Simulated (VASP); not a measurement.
Input of a VASP 6.6.1 run:

Contents of INCAR:

```
PREC     = Accurate       # precision mode
ENCUT    = 520            # plane-wave cutoff, eV
EDIFF    = 1E-6           # SCF threshold, eV
ISMEAR   = 0              # smearing method
SIGMA    = 0.01           # smearing width, eV
LREAL    = Auto         
LASPH    = T              # aspherical terms in the spheres
NELM     = 150            # most SCF steps
ALGO     = Normal         # electronic algorithm
ISIF     = 2              # what is computed and relaxed
LWAVE    = F              # write WAVECAR
LCHARG   = F              # write CHGCAR
ISPIN    = 2              # spin polarisation
MAGMOM   = 0 0.01 0 0 0.01 0.01 0.02 0 0 0.16 0 0.01 0.01 0 0.01 0.01 0.06 0.07 0.05 0.06 0.28 0.35 0.07 0.04 0.31 0.04 0.01 0.06 0.05 0.09 0.01 0 # initial moments
LORBIT   = 11             # projections on sites
NUPDOWN  = 3.0            # fixed moment
GGA      = PE             # functional
NELECT   = 127.0        
NBANDS   = 89             # bands
```

Contents of KPOINTS:

```
Automatic mesh
0
Gamma
  1 1 1
  0.25 0.25 0.25
```

Contents of POSCAR:

```
B15HN16
1.0
   -3.6241103800      3.6241103800     -3.6241103800
    3.6241103800      3.6241103800      3.6241103800
    3.6241103800     -3.6241103800     -3.6241103800
B N H
15 16 1
Direct
   -0.0014018687     -0.0043636219     -0.0041603423
    0.0036962614      0.2504379051      0.7505687237
    0.0024338681      0.4990885482      0.4999060302
   -0.0038757993      0.7406007531      0.2427480743
    0.2516469365      0.0016593963      0.7499083331
    0.2521801775      0.4994758371      0.2465000849
    0.2516450594      0.7430784321     -0.0001495634
    0.5011599852      0.0023941225      0.5014544758
    0.5013481178      0.2508787910      0.2530478594
    0.4432701825      0.5009204115      0.0044604217
    0.5005776824      0.7496005877      0.7500253059
    0.7458478794     -0.0040974206      0.2455113773
    0.7534925202      0.2537162381     -0.0006339699
    0.7514409291      0.4977135036      0.7532401560
    0.7499651067      0.7476828392      0.5005265239
   -0.0172756217     -0.0189660098      0.2323520200
    0.0003140176      0.2446478489      0.0019890137
    0.0041559730      0.4993824159      0.7467699688
   -0.0005475941      0.7510188177      0.4992291303
    0.2497451827     -0.0005408737      0.0030472694
    0.2456236509      0.2441627264      0.7692555325
    0.2518568608      0.5266726205      0.5024734505
    0.2544312644      0.7574017224      0.2549428898
    0.5030189036      0.0044718331      0.7518751747
    0.5279209858      0.2519972271      0.5028310274
    0.5027814613      0.5008699662      0.2611842221
    0.4991705279      0.7550698176     -0.0009417010
    0.7501351120     -0.0034998740      0.4977876856
    0.7538845870      0.2499801028      0.2490871426
    0.7713648752      0.4972786190     -0.0012368646
    0.7503971969      0.7484322793      0.7493070505
    0.1466555546      0.1429158090      0.3972416924
```

Potentials or basis: VASP PAW PBE potentials, release 64 (B, N, H).

Command:

```console
$ cat potpaw_PBE.64/B/POTCAR potpaw_PBE.64/N/POTCAR potpaw_PBE.64/H/POTCAR > POTCAR
$ mpirun -np 1 vasp_std > vasp.out
```

Problem. What does it give for the largest force?

Solution. 0.049 eV/Å.

Forces on the atoms (eV/Å):
```
B   -0.012 -0.010  0.014
B   -0.004 -0.019  0.008
B    0.001 -0.004  0.018
B    0.026 -0.001 -0.013
B   -0.011 -0.009 -0.008
B    0.011 -0.005  0.005
B    0.021  0.009  0.000
B   -0.008 -0.008 -0.004
B   -0.021  0.004  0.001
B   -0.017  0.032 -0.006
B   -0.006  0.012 -0.014
B    0.010 -0.004  0.003
B   -0.006 -0.029 -0.006
B    0.018  0.014  0.029
B    0.016  0.002 -0.015
N    0.020  0.029 -0.034
N    0.002  0.012  0.002
N    0.007 -0.002 -0.003
N   -0.015  0.004 -0.001
N   -0.006 -0.007 -0.009
N   -0.016  0.012  0.004
N   -0.022 -0.005  0.003
N   -0.009 -0.006  0.005
N   -0.002  0.003  0.000
N    0.008 -0.012  0.009
N   -0.010 -0.004  0.005
N    0.003 -0.003  0.002
N    0.009  0.011  0.001
N    0.007  0.004  0.005
N    0.009 -0.015  0.011
N   -0.006 -0.005 -0.008
H    0.004  0.003 -0.004
```

Caveat: the k points lie up to 1.23 Å⁻¹ apart; the cell carries a net charge on a neutralising background, which shifts energy and pressure; the moment is held away from its start; the total moment is fixed, so each spin has its own Fermi level.

Cost: the PBE single point behind this (32 atoms in its input) took 2.2 min of wall time on one MPI rank of Intel Xeon Platinum 8488C (Sapphire Rapids). The host was shared with other jobs.
